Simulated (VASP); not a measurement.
# GaAs in VASP: a series of runs

GaAs is run at these levels: PBE+D3(BJ); tasks: single point.

All numbers are computed with VASP 6.6.1; they aren't measurements. Logs are shortened: lines on timing, memory, paths and dates and some standing lists are left out, and cuts for length are marked.

### 1 The cell of the first run

The cell holds a slab with vacuum, 2 atoms: a = 4.225 Å, b = 4.225 Å, c = 28.000 Å, α = 90.00°, β = 90.00°, γ = 120.00°.

### 2 Single point, PBE+D3(BJ)

Input file INCAR:

```
PREC = Accurate
ENCUT = 400
EDIFF = 1E-6
ISMEAR = 0
SIGMA = 0.02
LREAL = F
LASPH = T
NELM = 120
ALGO = Normal
ISIF = 2
LWAVE = F
LCHARG = F
LDIPOL = T
IDIPOL = 3
DIPOL = 0.5 0.5 0.500
GGA = PE
IVDW = 12
NBANDS = 16
GGA_COMPAT = F
NELMDL = -8
```

Input file KPOINTS:

```
regular mesh
0
Gamma
  9 9 1
```

Input file POSCAR:

```
GaAs
1.0
    4.2250000000      0.0000000000      0.0000000000
   -2.1125000000      3.6589573310      0.0000000000
    0.0000000000      0.0000000000     28.0000000000
Ga As
1 1
Direct
    0.3333333333      0.6666666667      0.5178571429
    0.6666666667      0.3333333333      0.4821428571
```

Potentials or basis: VASP PAW PBE potentials, release 64 (Ga_d, As).

Launch:

```
$ cat potpaw_PBE.64/Ga_d/POTCAR potpaw_PBE.64/As/POTCAR > POTCAR
$ mpirun -np 1 vasp_std > vasp.out
```

OUTCAR:

```text
PREC = Accurate
   ENCUT = 400
   EDIFF = 1E-6
   ISMEAR = 0
   LREAL = F
   LASPH = T
   NELM = 120
   ISIF = 2
   GGA = PE
   IVDW = 12
   NELMDL = -8
 IVDW          = 12

 ion  position               nearest neighbor table
   1  0.333  0.667  0.518-   2 2.64   2 2.64   2 2.64
   2  0.667  0.333  0.482-   1 2.64   1 2.64   1 2.64

  LATTYP: Found a hexagonal cell.
 ALAT       =     4.2250000000
 C/A-ratio  =     6.6272189349

  Lattice vectors:

 A1 = (   4.2250000000,   0.0000000000,   0.0000000000)
 A2 = (  -2.1125000000,   3.6589573310,   0.0000000000)
 A3 = (   0.0000000000,   0.0000000000,  28.0000000000)

Analysis of symmetry for initial positions (statically):
=====================================================================
 Subroutine PRICEL returns:
 Original cell was already a primitive cell.

 Routine SETGRP: Setting up the symmetry group for a
 hexagonal supercell.

 Subroutine GETGRP returns: Found  6 space group operations
 (whereof  6 operations were pure point group operations)
 out of a pool of 24 trial point group operations.

The static configuration has the point symmetry C_3v.

Analysis of symmetry for dynamics (positions and initial velocities):
=====================================================================
 Subroutine PRICEL returns:
 Original cell was already a primitive cell.

 Routine SETGRP: Setting up the symmetry group for a
 hexagonal supercell.

 Subroutine GETGRP returns: Found  6 space group operations
 (whereof  6 operations were pure point group operations)
 out of a pool of 24 trial point group operations.

The dynamic configuration has the point symmetry C_3v.

 Subroutine INISYM returns: Found  6 space group operations
 (whereof  6 operations are pure point group operations),
 and found     1 'primitive' translations

----------------------------------------------------------------------------------------

                                     Primitive cell

  volume of cell :     432.8547

  direct lattice vectors                    reciprocal lattice vectors
     4.225000000  0.000000000  0.000000000     0.236686391  0.136650951  0.000000000
    -2.112500000  3.658957331  0.000000000     0.000000000  0.273301903  0.000000000
     0.000000000  0.000000000 28.000000000     0.000000000  0.000000000  0.035714286

  length of vectors
     4.225000000  4.225000000 28.000000000     0.273301903  0.273301903  0.035714286
[... 73 lines left out ...]
   NFREE  =      0    steps in history (QN), initial steepest desc. (CG)
   ISIF   =      2    stress and relaxation
   ISYM   =      2    0-nonsym 1-usesym 2-fastsym
   POTIM  = 0.5000    time-step for ionic-motion
   TEBEG  =    0.0;   TEEND  =   0.0 temperature during run
   PSTRESS=    0.0 pullay stress
   NELECT =      18.0000    total number of electrons
   NUPDOWN=      -1.0000    fix difference up-down
   EMIN   =  10.00;   EMAX   =-10.00  energy-range for DOS
   EFERMI =   0.00;   METHOD = LEGACY
   ISMEAR =     0;   SIGMA  =   0.02  broadening in eV -4-tet -1-fermi 0-gaus
   EFERMI_NEDOS =   21; number of points for ismear=-14 and -15
   IALGO  =     38    algorithm
   IMIX   =      4    mixing-type and parameters
     AMIX     =   0.40;   BMIX     =  1.00
     AMIX_MAG =   1.60;   BMIX_MAG =  1.00
  volume/ion in A,a.u.               =     216.43      1460.52
  Fermi-wavevector in a.u.,A,eV,Ry     =   0.567177  1.071808  4.376849  0.321689
  Thomas-Fermi vector in A             =   1.605880
   LORBIT       =      0    0 simple, 1 ext, 2 COOP (PROOUT), +10 PAW based schemes
   GGA     = PE    functional components
   LHFCALC =     F    Hartree Fock is set to
   AEXX    =    0.0000 exact exchange contribution
   IVDW    =    12    specifies the selected vdW correction
   LEPSILON=     F    determine dielectric tensor
   LRPA    =     F    only Hartree local field effects (RPA)
 non-spin polarized calculation
 Gauss-broadening in eV      SIGMA  =   0.02
  energy-cutoff  :      400.00
  volume of cell :      432.85
 maximum number of plane-waves:      7902
 NGX is ok and might be reduce to    28
   NGX = 13   NGY = 13   NGZ = 91

 dipolmoment           0.000000      0.000000      0.000006 electrons x Angstroem

 number of electron      18.0000015 magnetization

 dipolmoment           0.000000      0.000000     -0.093822 electrons x Angstroem

 Free energy of the ion-electron system (eV)
  ---------------------------------------------------
  ext. energy  EPLUGINS =         0.00000000
  ---------------------------------------------------
  free energy    TOTEN  =        -6.98688859 eV

  energy without entropy =       -6.98688859  energy(sigma->0) =       -6.98688859

 E-fermi :  -3.5238     XC(G=0):  -1.5817

 val. band max:       -3.6537626725   @ k =   0.0000   0.0000   0.0000
 cond. band min:      -2.9989126619   @ k =   0.3333   0.3333   0.0000
 fundamental gap:      0.6548500106
 Fermi energy:        -3.5238429653

 k-point     1 :       0.0000    0.0000    0.0000
  band No.  band energies     occupation
      1     -18.2509      2.00000
      2     -18.2027      2.00000
      3     -18.2027      2.00000
      4     -18.0970      2.00000
      5     -18.0970      2.00000
      6     -14.2209      2.00000
[... 205 lines left out ...]
      3     -18.2079      2.00000
      4     -18.1057      2.00000
      5     -18.0835      2.00000
      6     -13.0495      2.00000
[... 8 lines left out ...]
     15       3.4672      0.00000
     16       3.6386      0.00000

------------------------ aborting loop because EDIFF is reached ----------------------------------------

 vacuum level on the upper side and lower side of the slab       (xc-potential included)        -0.544         0.532

 Edisp (eV)   -0.23595

 E8    (eV) :    -0.1121

  FORCE on cell =-STRESS in cart. coord.  units (eV):
  Direction    XX          YY          ZZ          XY          YZ          ZX
  --------------------------------------------------------------------------------------
  -------------------------------------------------------------------------------------
  Total      -2.95390    -2.95390    -1.76691    -0.00000     0.00000    -0.00000
  in kB     -10.93364   -10.93364    -6.54007    -0.00000     0.00000    -0.00000
  external pressure =       -9.47 kB  Pullay stress =        0.00 kB

 VOLUME and BASIS-vectors are now :
 -----------------------------------------------------------------------------
  energy-cutoff  :      400.00
  volume of cell :      432.85
      direct lattice vectors                 reciprocal lattice vectors
     4.225000000  0.000000000  0.000000000     0.236686391  0.136650951  0.000000000
    -2.112500000  3.658957331  0.000000000     0.000000000  0.273301903  0.000000000
     0.000000000  0.000000000 28.000000000     0.000000000  0.000000000  0.035714286

 POSITION                                       TOTAL-FORCE (eV/Angst)
 -----------------------------------------------------------------------------------
     -0.00000      2.43930     14.50000        -0.000000     -0.000000     -1.708311
      2.11250      1.21965     13.50000         0.000000      0.000000      1.708311
 -----------------------------------------------------------------------------------
    total drift:                               -0.000000     -0.000001      0.000079

  FREE ENERGIE OF THE ION-ELECTRON SYSTEM (eV)
  ---------------------------------------------------
  free  energy   TOTEN  =        -7.2228428060 eV

  energy  without entropy=       -7.2228428060  energy(sigma->0) =       -7.22284281

 vacuum level on the upper side and lower side of the slab         0.296         1.396
```

OSZICAR:

```text
N       E                     dE             d eps       ncg     rms          rms(c)
DAV:   1     0.652570496870E+02    0.65257E+02   -0.60051E+03   480   0.628E+02
DAV:   2    -0.513159873979E+00   -0.65770E+02   -0.64401E+02   488   0.147E+02
DAV:   3    -0.709349058442E+01   -0.65803E+01   -0.65286E+01   528   0.449E+01
[... 17 lines left out ...]
DAV:  21    -0.698685557677E+01   -0.38677E-04   -0.22754E-06   384   0.568E-03    0.851E-04
DAV:  22    -0.698688029233E+01   -0.24716E-04   -0.12744E-06   408   0.328E-03    0.356E-04
DAV:  23    -0.698688414488E+01   -0.38526E-05   -0.64019E-08   376   0.115E-03    0.327E-04
DAV:  24    -0.698688829111E+01   -0.41462E-05   -0.10795E-07   360   0.145E-03    0.109E-04
DAV:  25    -0.698688858652E+01   -0.29542E-06   -0.71718E-09   384   0.476E-04
   1 F= -.72228428E+01 E0= -.72228428E+01  d E =-.131421E-21
```

Run time: 1.7 min. Hardware: 1 thread of Intel Xeon 8481C, shared host; peak memory 0.41 GiB.

What came out:

| Item | Value |
| --- | --- |
| Free energy | -7.2228 eV |
| Largest force | 1.708 eV/Å |
| Band gap on the k mesh | 0.65 eV (least direct gap 0.86 eV) |
| Dispersion energy per atom | -0.118 eV |

Forces in eV/Å, atoms in the order of the input:
```
Ga   0.000  0.000 -1.708
As   0.000  0.000  1.708
```

Levels at points of the mesh, in eV from the valence-band top:
| k point | band 7 | band 8 | band 9 | band 10 | band 11 | band 12 |
| --- | --- | --- | --- | --- | --- | --- |
| (0.00, 0.00, 0.00) | -3.59 | 0.00 | 0.00 | 0.86 | 2.15 | 4.01 |

Caveat: semilocal functionals underestimate gaps, and a narrow one can read as zero.

### 3 Single point, PBE+D3(BJ)

This run uses another cell than the first one.

Input file INCAR:

```
  PREC = Accurate
  ENCUT = 400
  EDIFF = 1E-6
  ISMEAR = 0
  SIGMA = 0.02
  LREAL = False
  LASPH = True
  NELM = 120
  ALGO = Normal
  ISIF = 2
  LWAVE = False
  LCHARG = False
  LDIPOL = True
  IDIPOL = 3
  DIPOL = 0.5 0.5 0.500
  GGA = PE
  IVDW = 12
  NBANDS = 16
  GGA_COMPAT = False
  NELMDL = -8
```

KPOINTS is that of step 2.

Input file POSCAR:

```
GaAs
1.0
    4.1610000000      0.0000000000      0.0000000000
   -2.0805000000      3.6035317051      0.0000000000
    0.0000000000      0.0000000000     28.0000000000
Ga As
1 1
Direct
    0.3333333333      0.6666666667      0.5178571429
    0.6666666667      0.3333333333      0.4821428571
```

Potentials or basis: VASP PAW PBE potentials, release 64 (Ga_d, As).

Launch:

```
$ cat potpaw_PBE.64/Ga_d/POTCAR potpaw_PBE.64/As/POTCAR > POTCAR
$ mpirun -np 1 vasp_std > vasp.out
```

Run time: 71 s. Hardware: 1 thread of Intel Xeon 8481C, shared host; peak memory 0.41 GiB.

Results (log left out):

```yaml
Free_energy: -7.3038 eV
Largest_force: 1.705 eV/Å
Band_gap_on_the_k_mesh: 0.60 eV (least direct gap 0.93 eV)
Dispersion_energy_per_atom: -0.122 eV
```

Forces on the atoms (eV/Å):
```
Ga   0.000  0.000 -1.705
As   0.000  0.000  1.705
```

Levels at points of the mesh, in eV from the valence-band top:
```tsv
k point	band 7	band 8	band 9	band 10	band 11	band 12
(0.00, 0.00, 0.00)	-3.67	0.00	0.00	0.93	2.11	3.91
```

Caveat: semilocal functionals underestimate gaps, and a narrow one can read as zero.
